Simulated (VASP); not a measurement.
# BaTiO3 (Amm2) in VASP: single point with PBE+U

Aim: the single point of BaTiO3 with PBE+U.

Program: VASP 6.6.1. These are calculated values, not measurements. Logs are shortened: lines on timing, memory, paths and dates and some standing lists are left out, and cuts for length are marked.

### Step 1. The cell of the first run

The structure is orthorhombic, space group Amm2 (No. 38). The conventional cell has a = 4.008 Å, b = 5.574 Å, c = 5.772 Å, α = 90.00°, β = 90.00°, γ = 90.00°. Within 3.7 Å of Ba (site symmetry mm2) lie 12 O at 2.79 to 2.98 Å and 8 Ti at 3.43 to 3.57 Å. Ti (site symmetry mm2) has 6 O at 1.86 to 2.16 Å within 2.5 Å. Within 3.0 Å of O (site symmetry mm2) lie 2 Ti at 2.01 Å and 4 Ba at 2.79 to 2.98 Å and 8 O at 2.81 to 2.86 Å. O (site symmetry m) has 2 Ti at 1.86 to 2.16 Å within 2.5 Å.

### Step 2. Single point, PBE+U (strain -0.0300 x Voigt [0, 1, 0, 0, 0, 0])

Input file INCAR:

```
  PREC = Accurate
  ENCUT = 1340
  EDIFF = 1E-6
  ISMEAR = 0
  SIGMA = 0.05
  LREAL = F
  LASPH = T
  NELM = 200
  ALGO = Normal
  ISIF = 2
  LWAVE = F
  LCHARG = F
  LMAXMIX = 4
  LDAU = T
  LDAUTYPE = 2
  LDAUL = -1 2 -1
  LDAUU = 0 4 0
  LDAUJ = 0 0 0
  LDAUPRINT = 1
  GGA = PE
  NBANDS = 28
  GGA_COMPAT = F
```

Input file KPOINTS:

```
Automatic mesh
0
Gamma
  6 6 6
```

Input file POSCAR:

```
BaTiO3
1.0
    4.0082194557      0.0000000000      0.0000000000
    0.0000000000      2.7870830228      2.8859183815
    0.0000000000     -2.7870830228      2.8859183815
Ba Ti O
1 1 3
Direct
    0.0000000000      0.0080771855      0.0080771855
    0.5000000000      0.5197092867      0.5197092867
    0.0000000000      0.4916268346      0.4916268346
    0.5000000000      0.4938075389      0.9829991543
    0.5000000000      0.9829991543      0.4938075389
```

Potentials or basis: VASP PAW PBE potentials, release 64 (Ba_sv, Ti_sv, O_h).

On the command line:

```console
> cat potpaw_PBE.64/Ba_sv/POTCAR potpaw_PBE.64/Ti_sv/POTCAR potpaw_PBE.64/O_h/POTCAR > POTCAR
> mpirun -np 1 vasp_std > vasp.out
```

OUTCAR:

```text
PREC = Accurate
   ENCUT = 1340
   EDIFF = 1E-6
   ISMEAR = 0
   LREAL = F
   LASPH = T
   NELM = 200
   ISIF = 2
   GGA = PE

 ion  position               nearest neighbor table
   1  0.000  0.008  0.008-   3 2.79   3 2.79   3 2.79   4 2.79   5 2.79   4 2.79   5 2.79   5 2.88
                             4 2.88   5 2.88   4 2.88   3 2.98   2 3.43   2 3.43   2 3.43   2 3.43
   2  0.500  0.520  0.520-   4 1.86   5 1.86   3 2.01   3 2.01   5 2.16   4 2.16   1 3.43   1 3.43
                             1 3.43   1 3.43   1 3.46   1 3.46   1 3.57   1 3.57
   3  0.000  0.492  0.492-   2 2.01   2 2.01   1 2.79   1 2.79   1 2.79   1 2.98
   4  0.500  0.494  0.983-   2 1.86   2 2.16   1 2.79   1 2.79   1 2.88   1 2.88
   5  0.500  0.983  0.494-   2 1.86   2 2.16   1 2.79   1 2.79   1 2.88   1 2.88

  LATTYP: Found a base centered orthorhombic cell.
 ALAT       =     5.5741660456
 B/A-ratio  =     1.0354619356
 C/A-ratio  =     0.7190706956

  Lattice vectors:

 A1 = (   0.0000000000,   2.7870830228,  -2.8859183815)
 A2 = (   0.0000000000,   2.7870830228,   2.8859183815)
 A3 = (   4.0082194557,   0.0000000000,   0.0000000000)

Analysis of symmetry for initial positions (statically):
=====================================================================
 Subroutine PRICEL returns:
 Original cell was already a primitive cell.

 Routine SETGRP: Setting up the symmetry group for a
 base centered orthorhombic supercell.

 Subroutine GETGRP returns: Found  4 space group operations
 (whereof  4 operations were pure point group operations)
 out of a pool of  8 trial point group operations.

The static configuration has the point symmetry C_2v.

Analysis of symmetry for dynamics (positions and initial velocities):
=====================================================================
 Subroutine PRICEL returns:
 Original cell was already a primitive cell.

 Routine SETGRP: Setting up the symmetry group for a
 base centered orthorhombic supercell.

 Subroutine GETGRP returns: Found  4 space group operations
 (whereof  4 operations were pure point group operations)
 out of a pool of  8 trial point group operations.

The dynamic configuration has the point symmetry C_2v.

 Subroutine INISYM returns: Found  4 space group operations
 (whereof  4 operations are pure point group operations),
 and found     1 'primitive' translations

----------------------------------------------------------------------------------------

                                     Primitive cell

  volume of cell :      64.4786

  direct lattice vectors                    reciprocal lattice vectors
     4.008219456  0.000000000  0.000000000     0.249487337  0.000000000  0.000000000
     0.000000000  2.787083023  2.885918381     0.000000000  0.179399033  0.173255073
     0.000000000 -2.787083023  2.885918381     0.000000000 -0.179399033  0.173255073

  length of vectors
     4.008219456  4.012026505  4.012026505     0.249487337  0.249401952  0.249401952

  position of ions in fractional coordinates (direct lattice)
     0.000000000  0.008077185  0.008077185
     0.500000000  0.519709287  0.519709287
     0.000000000  0.491626835  0.491626835
     0.500000000  0.493807539  0.982999154
     0.500000000  0.982999154  0.493807539

  ion indices of the primitive-cell ions
   primitive index   ion index
                 1           1
                 2           2
                 3           3
                 4           4
                 5           5

----------------------------------------------------------------------------------------

 KPOINTS: Automatic mesh

Automatic generation of k-mesh.
 Grid dimensions read from file:
 generate k-points for:    6    6    6

 Generating k-lattice:

[... 48 lines left out ...]
   ions per type =               1   1   3
   NGX,Y,Z   is equivalent  to a cutoff of  19.91, 19.89, 19.89 a.u.
   NGXF,Y,Z  is equivalent  to a cutoff of  39.82, 39.78, 39.78 a.u.
 SYSTEM =  unknown system
   PREC   = accura    normal or accurate (medium, high low for compatibility)
   ISTART =      0    job   : 0-new  1-cont  2-samecut
   ICHARG =      2    charge: 1-file 2-atom 10-const
   ISPIN  =      1    spin polarized calculation?
   LNONCOLLINEAR =      F non collinear calculations
   LSORBIT =      F    spin-orbit coupling
   LASPH  =      T    aspherical Exc in radial PAW
   ENCUT  = 1340.0 eV  98.49 Ry    9.92 a.u.  11.96 11.97 11.97*2*pi/ulx,y,z
   NELM   =    200;   NELMIN=  2; NELMDL= -5     # of ELM steps
   EDIFF  = 0.1E-05   stopping-criterion for ELM
   LREAL  =      F    real-space projection
   EDIFFG = 0.1E-04   stopping-criterion for IOM
   NSW    =      0    number of steps for IOM
   IBRION =     -1    ionic relax: 0-MD 1-quasi-New 2-CG
   NFREE  =      0    steps in history (QN), initial steepest desc. (CG)
   ISIF   =      2    stress and relaxation
   ISYM   =      2    0-nonsym 1-usesym 2-fastsym
   POTIM  = 0.5000    time-step for ionic-motion
   TEBEG  =    0.0;   TEEND  =   0.0 temperature during run
   PSTRESS=    0.0 pullay stress
   NELECT =      40.0000    total number of electrons
   NUPDOWN=      -1.0000    fix difference up-down
   EMIN   =  10.00;   EMAX   =-10.00  energy-range for DOS
   EFERMI =   0.00;   METHOD = LEGACY
   ISMEAR =     0;   SIGMA  =   0.05  broadening in eV -4-tet -1-fermi 0-gaus
   EFERMI_NEDOS =   21; number of points for ismear=-14 and -15
   IALGO  =     38    algorithm
   IMIX   =      4    mixing-type and parameters
     AMIX     =   0.40;   BMIX     =  1.00
     AMIX_MAG =   1.60;   BMIX_MAG =  1.00
  volume/ion in A,a.u.               =      12.90        87.02
  Fermi-wavevector in a.u.,A,eV,Ry     =   1.396228  2.638488 26.523914  1.949453
  Thomas-Fermi vector in A             =   2.519603
   LORBIT       =      0    0 simple, 1 ext, 2 COOP (PROOUT), +10 PAW based schemes
 LDA+U is selected, type is set to LDAUTYPE =  2
   angular momentum for each species LDAUL =    -1    2   -1
   U (eV)           for each species LDAUU =   0.0  4.0  0.0
   J (eV)           for each species LDAUJ =   0.0  0.0  0.0
   GGA     = PE    functional components
   LHFCALC =     F    Hartree Fock is set to
   AEXX    =    0.0000 exact exchange contribution
   IVDW    =     0    specifies the selected vdW correction
   LEPSILON=     F    determine dielectric tensor
   LRPA    =     F    only Hartree local field effects (RPA)
 non-spin polarized calculation
 Gauss-broadening in eV      SIGMA  =   0.05
  energy-cutoff  :     1340.00
  volume of cell :       64.48
 maximum number of plane-waves:      7216
 NGX is ok and might be reduce to    48

atom =   2  type =  2  l = 2

 onsite density matrix

spin component  1

  0.1095  0.0000  0.0000  0.0000  0.0000
  0.0000  0.2561  0.0000  0.0000  0.0000
  0.0000  0.0000  0.1412  0.0000 -0.0493
  0.0000  0.0000  0.0000  0.1072  0.0000
  0.0000  0.0000 -0.0493  0.0000  0.2117

spin component  2

  0.1095  0.0000  0.0000  0.0000  0.0000
  0.0000  0.2561  0.0000  0.0000  0.0000
  0.0000  0.0000  0.1412  0.0000 -0.0493
  0.0000  0.0000  0.0000  0.1072  0.0000
  0.0000  0.0000 -0.0493  0.0000  0.2117

 occupancies and eigenvectors

  o =  0.1072  v =  0.0000  0.0000  0.0000  1.0000  0.0000  0.0000  0.0000  0.0000  0.0000  0.0000      0.0000  0.0000  0.0000  0.0000  0.0000  0.0000  0.0000  0.0000  0.0000  0.0000
  o =  0.1072  v =  0.0000  0.0000  0.0000  0.0000  0.0000  0.0000  0.0000  0.0000  1.0000  0.0000      0.0000  0.0000  0.0000  0.0000  0.0000  0.0000  0.0000  0.0000  0.0000  0.0000
  o =  0.1095  v =  1.0000  0.0000  0.0000  0.0000  0.0000  0.0000  0.0000  0.0000  0.0000  0.0000      0.0000  0.0000  0.0000  0.0000  0.0000  0.0000  0.0000  0.0000  0.0000  0.0000
  o =  0.1095  v =  0.0000  0.0000  0.0000  0.0000  0.0000  1.0000  0.0000  0.0000  0.0000  0.0000      0.0000  0.0000  0.0000  0.0000  0.0000  0.0000  0.0000  0.0000  0.0000  0.0000
  o =  0.1158  v =  0.0000  0.0000 -0.8893  0.0000 -0.4573  0.0000  0.0000  0.0000  0.0000  0.0000      0.0000  0.0000  0.0000  0.0000  0.0000  0.0000  0.0000  0.0000  0.0000  0.0000
  o =  0.1158  v =  0.0000  0.0000  0.0000  0.0000  0.0000  0.0000  0.0000 -0.8893  0.0000 -0.4573      0.0000  0.0000  0.0000  0.0000  0.0000  0.0000  0.0000  0.0000  0.0000  0.0000
  o =  0.2371  v =  0.0000  0.0000  0.0000  0.0000  0.0000  0.0000  0.0000 -0.4573  0.0000  0.8893      0.0000  0.0000  0.0000  0.0000  0.0000  0.0000  0.0000  0.0000  0.0000  0.0000
  o =  0.2371  v =  0.0000  0.0000 -0.4573  0.0000  0.8893  0.0000  0.0000  0.0000  0.0000  0.0000      0.0000  0.0000  0.0000  0.0000  0.0000  0.0000  0.0000  0.0000  0.0000  0.0000
  o =  0.2561  v =  0.0000  0.0000  0.0000  0.0000  0.0000  0.0000  1.0000  0.0000  0.0000  0.0000      0.0000  0.0000  0.0000  0.0000  0.0000  0.0000  0.0000  0.0000  0.0000  0.0000
  o =  0.2561  v =  0.0000  1.0000  0.0000  0.0000  0.0000  0.0000  0.0000  0.0000  0.0000  0.0000      0.0000  0.0000  0.0000  0.0000  0.0000  0.0000  0.0000  0.0000  0.0000  0.0000

 number of electron      40.0000000 magnetization

 Free energy of the ion-electron system (eV)
  ---------------------------------------------------
  ext. energy  EPLUGINS =         0.00000000
  ---------------------------------------------------
  free energy    TOTEN  =       -37.22641853 eV

  energy without entropy =      -37.22641853  energy(sigma->0) =      -37.22641853

 E-fermi :   4.5722     XC(G=0): -11.2250

 val. band max:        4.2692072217   @ k =   0.5000   0.5000   0.5000
 cond. band min:       6.7936586163   @ k =   0.0000   0.0000   0.0000
 fundamental gap:      2.5244513946
 Fermi energy:         4.5722477996

 k-point     1 :       0.0000    0.0000    0.0000
  band No.  band energies     occupation
      1     -53.2003      2.00000
      2     -29.4236      2.00000
      3     -29.4025      2.00000
      4     -29.3619      2.00000
      5     -20.5814      2.00000
      6     -12.6563      2.00000
[... 733 lines left out ...]
     27      12.4103      0.00000
     28      12.8932      0.00000

 [... further k-points ...]
[... 5 lines left out ...]
  --------------------------------------------------------------------------------------
  -------------------------------------------------------------------------------------
  Total        2.6165901      5.7252002      2.5239638      0.0000000      0.0000000      0.0000000
  in kB       65.0175859    142.2609891     62.7159869      0.0000000      0.0000000      0.0000000
  external PRESSURE =      89.9981873 kB  Pullay stress =       0.0000000 kB

 VOLUME and BASIS-vectors are now :
 -----------------------------------------------------------------------------
  energy-cutoff  :     1340.00
  volume of cell :       64.48
      direct lattice vectors                 reciprocal lattice vectors
     4.008219456  0.000000000  0.000000000     0.249487337  0.000000000  0.000000000
     0.000000000  2.787083023  2.885918381     0.000000000  0.179399033  0.173255073
     0.000000000 -2.787083023  2.885918381     0.000000000 -0.179399033  0.173255073

 POSITION                                       TOTAL-FORCE (eV/Angst)
 -----------------------------------------------------------------------------------
      0.00000      0.00000      0.04662         0.000000      0.000000     -0.065068
      2.00411      0.00000      2.99968         0.000000      0.000000     -0.974717
      0.00000      0.00000      2.83759         0.000000      0.000000     -0.006690
      2.00411     -1.36342      4.26194         0.000000     -0.628453      0.523237
      2.00411      1.36342      4.26194         0.000000      0.628453      0.523237
 -----------------------------------------------------------------------------------
    total drift:                                0.000000      0.000000      0.000089

  FREE ENERGIE OF THE ION-ELECTRON SYSTEM (eV)
  ---------------------------------------------------
  free  energy   TOTEN  =       -37.2264185316 eV

  energy  without entropy=      -37.2264185316  energy(sigma->0) =      -37.22641853
```

It took 4.3 min on 1 thread of Intel Xeon Platinum 8559C (Emerald Rapids), shared host; peak memory 0.59 GiB.

Results:

* Free energy: -37.2264 eV
* Pressure: 9.0 GPa
* Largest force: 0.975 eV/Å
* Band gap on the k mesh: 2.52 eV (least direct gap 2.84 eV)

Forces on the atoms (eV/Å):
```
Ba   0.000  0.000 -0.065
Ti   0.000  0.000 -0.975
O    0.000  0.000 -0.007
O    0.000 -0.628  0.523
O    0.000  0.628  0.523
```

Stress tensor (GPa, compression positive):
```
 6.50  0.00  0.00
 0.00 14.23  0.00
 0.00  0.00  6.27
```

Levels at points of the mesh, in eV from the valence-band top:
```tsv
k point	band 18	band 19	band 20	band 21	band 22	band 23
(0.00, 0.00, 0.00)	-0.50	-0.46	-0.32	2.52	2.77	2.80
(0.50, 0.00, 0.00)	-1.51	-1.23	-0.91	2.93	4.05	4.14
(0.00, 0.50, 0.00)	-1.69	-0.93	-0.84	2.81	4.18	4.19
(0.50, 0.50, 0.00)	-0.97	-0.96	-0.10	4.14	4.21	4.54
(0.00, 0.50, 0.50)	-0.90	-0.73	-0.19	4.15	4.26	4.54
(0.50, 0.50, 0.50)	-0.12	-0.02	0.00	4.74	4.78	4.79
```

Eigenvalues of the final occupation matrices:
```tsv
site	spin	trace	eigenvalues
site 2 d	1	0.83	0.11 0.11 0.12 0.24 0.26
site 2 d	2	0.83	0.11 0.11 0.12 0.24 0.26
```

Caveat: the cell differs from its parent crystal (strain -0.0300 x Voigt [0, 1, 0, 0, 0, 0]); the stress differs along the axes, from 6 to 14 GPa; spin-orbit coupling is left out, which moves the levels of the heavy elements. A k mesh can miss the band edges.
